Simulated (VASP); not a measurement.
# LaS (Pm-3m) in VASP: further runs, part 2 of 2

VASP 6.6.1. The steps go on from the part before.

### Step 5. Relaxation of cell and atoms, LDA

This run uses another cell than the first one, of 22.02 Å³/atom.

INCAR reads:

```
SYSTEM = LaS
ALGO = Normal
EDIFF = 1E-7
EDIFFG = -0.005
ENCUT = 500
GGA = CA
GGA_COMPAT = .FALSE.
IBRION = 2
ISIF = 3
ISMEAR = 0
LASPH = .TRUE.
LCHARG = .FALSE.
LMAXMIX = 6
LREAL = .FALSE.
LWAVE = .FALSE.
NELM = 200
NELMIN = 4
NSW = 80
PREC = Accurate
SIGMA = 0.05
```

KPOINTS reads:

```
k-points
0
G
  12 12 12
  0 0 0
```

POSCAR reads:

```
LaS
1.0
    3.5315342810      0.0000000000      0.0000000000
    0.0000000000      3.5315342810      0.0000000000
    0.0000000000      0.0000000000      3.5315342810
La S
1 1
Direct
    0.0000000000      0.0000000000      0.0000000000
    0.5000000000      0.5000000000      0.5000000000
```

Potentials or basis: VASP PAW LDA potentials, release 64 (La, S).

Command:

```
> cat potpaw_LDA.64/La/POTCAR potpaw_LDA.64/S/POTCAR > POTCAR
> mpirun -np 1 vasp_std > vasp.out
```

OUTCAR:

```text
SYSTEM = LaS
   EDIFF = 1E-7
   EDIFFG = -0.005
   ENCUT = 500
   GGA = CA
   IBRION = 2
   ISIF = 3
   ISMEAR = 0
   LASPH = .TRUE.
   LREAL = .FALSE.
   NELM = 200
   NELMIN = 4
   NSW = 80
   PREC = Accurate

 ion  position               nearest neighbor table
   1  0.000  0.000  0.000-   2 3.06   2 3.06   2 3.06   2 3.06   2 3.06   2 3.06   2 3.06   2 3.06

   2  0.500  0.500  0.500-   1 3.06   1 3.06   1 3.06   1 3.06   1 3.06   1 3.06   1 3.06   1 3.06

  LATTYP: Found a simple cubic cell.
 ALAT       =     3.5315342810

  Lattice vectors:

 A1 = (   3.5315342810,   0.0000000000,   0.0000000000)
 A2 = (   0.0000000000,   3.5315342810,   0.0000000000)
 A3 = (   0.0000000000,   0.0000000000,   3.5315342810)

Analysis of symmetry for initial positions (statically):
=====================================================================
 Subroutine PRICEL returns:
 Original cell was already a primitive cell.

 Routine SETGRP: Setting up the symmetry group for a
 simple cubic supercell.

 Subroutine GETGRP returns: Found 48 space group operations
 (whereof 48 operations were pure point group operations)
 out of a pool of 48 trial point group operations.

The static configuration has the point symmetry O_h .

Analysis of symmetry for dynamics (positions and initial velocities):
=====================================================================
 Subroutine PRICEL returns:
 Original cell was already a primitive cell.

 Routine SETGRP: Setting up the symmetry group for a
 simple cubic supercell.

 Subroutine GETGRP returns: Found 48 space group operations
 (whereof 48 operations were pure point group operations)
 out of a pool of 48 trial point group operations.

The dynamic configuration has the point symmetry O_h .

 Subroutine INISYM returns: Found 48 space group operations
 (whereof 48 operations are pure point group operations),
 and found     1 'primitive' translations
[... 127 lines left out ...]
 non-spin polarized calculation
 Gauss-broadening in eV      SIGMA  =   0.05
  energy-cutoff  :      500.00
  volume of cell :       44.04
 maximum number of plane-waves:      1141
 NGX is ok and might be reduce to    28

--------------------------------------- Ionic step        1  -------------------------------------------

 number of electron      16.9999998 magnetization

 Free energy of the ion-electron system (eV)
  ---------------------------------------------------
  ext. energy  EPLUGINS =         0.00000000
  ---------------------------------------------------
  free energy    TOTEN  =       -14.26156918 eV

  energy without entropy =      -14.25897815  energy(sigma->0) =      -14.26027367

------------------------ aborting loop because EDIFF is reached ----------------------------------------

  FORCE on cell =-STRESS in cart. coord.  units (eV):
  Direction    XX          YY          ZZ          XY          YZ          ZX
  --------------------------------------------------------------------------------------
  -------------------------------------------------------------------------------------
  Total       -0.8204212     -0.8204212     -0.8204212      0.0000000     -0.0000000      0.0000000
  in kB      -29.8440105    -29.8440105    -29.8440105      0.0000000     -0.0000000      0.0000000
  external PRESSURE =     -29.8440105 kB  Pullay stress =       0.0000000 kB
[... 59 lines left out ...]
--------------------------------------- Ionic step        3  -------------------------------------------

 number of electron      16.9999999 magnetization

 Free energy of the ion-electron system (eV)
  ---------------------------------------------------
  ext. energy  EPLUGINS =         0.00000000
  ---------------------------------------------------
  free energy    TOTEN  =       -14.27560513 eV

  energy without entropy =      -14.27329148  energy(sigma->0) =      -14.27444830

 E-fermi :  10.5744     XC(G=0): -11.1718

 val. band max:       10.5640188858   @ k =   0.5000   0.3333   0.0833
 cond. band min:      10.5854485611   @ k =   0.3333   0.2500   0.0000
 fundamental gap:      0.0214296753
 Fermi energy:        10.5743905215

 k-point     1 :       0.0000    0.0000    0.0000
  band No.  band energies     occupation
      1     -22.3919      2.00000
      2      -5.5793      2.00000
      3      -5.5793      2.00000
      4      -5.5793      2.00000
      5      -3.5215      2.00000
      6       8.1425      2.00000
      7       8.1425      2.00000
      8       8.1425      2.00000
      9       8.6704      2.00000
     10       8.6704      2.00000
     11      12.2014      0.00000
     12      12.2014      0.00000
[... 331 lines left out ...]
 k-point    24 :       0.4167    0.3333    0.0000
  band No.  band energies     occupation
      1     -22.1188      2.00000
      2      -7.0040      2.00000
      3      -6.5638      2.00000
      4      -5.2697      2.00000
      5      -2.5065      2.00000
      6       5.8547      2.00000
      7       6.6437      2.00000
      8       7.7690      2.00000
      9      10.4798      1.99253
     10      11.9260      0.00000
     11      12.0909      0.00000
     12      12.1858      0.00000

 [... further k-points ...]
[... 5 lines left out ...]
  --------------------------------------------------------------------------------------
  -------------------------------------------------------------------------------------
  Total       -0.0043301     -0.0043301     -0.0043301      0.0000000      0.0000000      0.0000000
  in kB       -0.1629120     -0.1629120     -0.1629120      0.0000000      0.0000000      0.0000000
  external PRESSURE =      -0.1629120 kB  Pullay stress =       0.0000000 kB
[... 17 lines left out ...]
  FREE ENERGIE OF THE ION-ELECTRON SYSTEM (eV)
  ---------------------------------------------------
  free  energy   TOTEN  =       -14.2756051324 eV

  energy  without entropy=      -14.2732914754  energy(sigma->0) =      -14.27444830

 reached required accuracy - stopping structural energy minimisation
```

OSZICAR:

```text
N       E                     dE             d eps       ncg     rms          rms(c)
DAV:   1     0.140059461057E+03    0.14006E+03   -0.59854E+03  2024   0.186E+03
DAV:   2     0.327083835102E+01   -0.13679E+03   -0.13402E+03  2768   0.268E+02
DAV:   3    -0.124317141568E+02   -0.15703E+02   -0.15208E+02  2920   0.120E+02
[... 28 lines left out ...]
DAV:   4    -0.142755454053E+02   -0.11087E-03   -0.24643E-03  3508   0.424E-01    0.156E-01
DAV:   5    -0.142755907946E+02   -0.45389E-04   -0.30135E-04  3788   0.155E-01    0.679E-02
DAV:   6    -0.142756073536E+02   -0.16559E-04   -0.81304E-05  3764   0.967E-02    0.118E-02
DAV:   7    -0.142756051329E+02    0.22207E-05   -0.79685E-06  3516   0.347E-02    0.694E-03
DAV:   8    -0.142756051324E+02    0.43792E-09   -0.31308E-07  2820   0.490E-03
   3 F= -.14275605E+02 E0= -.14274448E+02  d E =-.140360E-01
```

CONTCAR:

```text
LaS
   1.00000000000000
     3.4920863363164432   -0.0000000000000000    0.0000000000000000
     0.0000000000000000    3.4920863363164432   -0.0000000000000000
    -0.0000000000000000   -0.0000000000000000    3.4920863363164432
  La              S
     1     1
Direct
     0.0000000000000000    0.0000000000000000    0.0000000000000000
     0.5000000000000000    0.5000000000000000    0.5000000000000000

  0.00000000E+00  0.00000000E+00  0.00000000E+00
  0.00000000E+00  0.00000000E+00  0.00000000E+00
```

Run time: 72 s. Hardware: 1 thread of Intel Xeon 8481C, shared host; peak memory 0.2 GiB.

What came out:

- Free energy: -14.2756 eV
- Relaxed volume: 21.29 Å³/atom
- Relaxed cell: a = 3.492 Å, b = 3.492 Å, c = 3.492 Å, α = 90.00°, β = 90.00°, γ = 90.00°
- Space group after relaxing (to 0.1 Å): Pm-3m (No. 221)
- Energy gained by relaxing: 7.0 meV/atom
- Ionic steps: 3
- Pressure after relaxing: 0.0 GPa
- Band gap on the k mesh: zero (an odd number of electrons rules out a gap without spin polarisation)

The path:
```tsv
step	energy change (eV)	largest force (eV/Å)	pressure (GPa)	volume (Å³)
1	0.0000	0.0000	-2.98	44.04
2	-0.0052	0.0000	2.62	41.48
3	-0.0140	0.0000	-0.02	42.58
```

Final structure:
```
La S
1.0
     3.49209    0.00000    0.00000
     0.00000    3.49209    0.00000
     0.00000    0.00000    3.49209
La S
1 1
Direct
  0.00000 0.00000 0.00000
  0.50000 0.50000 0.50000
```

Caveat: spin-orbit coupling is left out, which moves the levels of the heavy elements; an odd number of electrons without spin polarisation forces a metal; a magnetic or distorted state may lie lower.

### Step 6. Overview

```csv
task,cell,gap on the mesh (eV),pressure (GPa)
single point,"a = 3.493 Å, 2 atoms",none,-0.1
single point,"a = 3.261 Å, 2 atoms",none,29.9
single point,"a = 3.353 Å, 2 atoms",none,14.9
relaxation of cell and atoms,"relaxed from a = 3.532 Å, 2 atoms",none,0.0
```

Alike in all rows: level LDA; potentials or basis VASP PAW LDA potentials, release 64 (La, S); no spin polarisation; k mesh 12 × 12 × 12; cutoff (eV) 500; smearing gaussian 0.05 eV.

Caveats: spin-orbit coupling is left out, which moves the levels of the heavy elements; an odd number of electrons without spin polarisation forces a metal; a magnetic or distorted state may lie lower; the cell stands under pressure (at least some runs).

Absolute energies hang on the potentials; compare differences alone.

The gap in the log of VASP goes by the Fermi energy; the results here count the filled bands.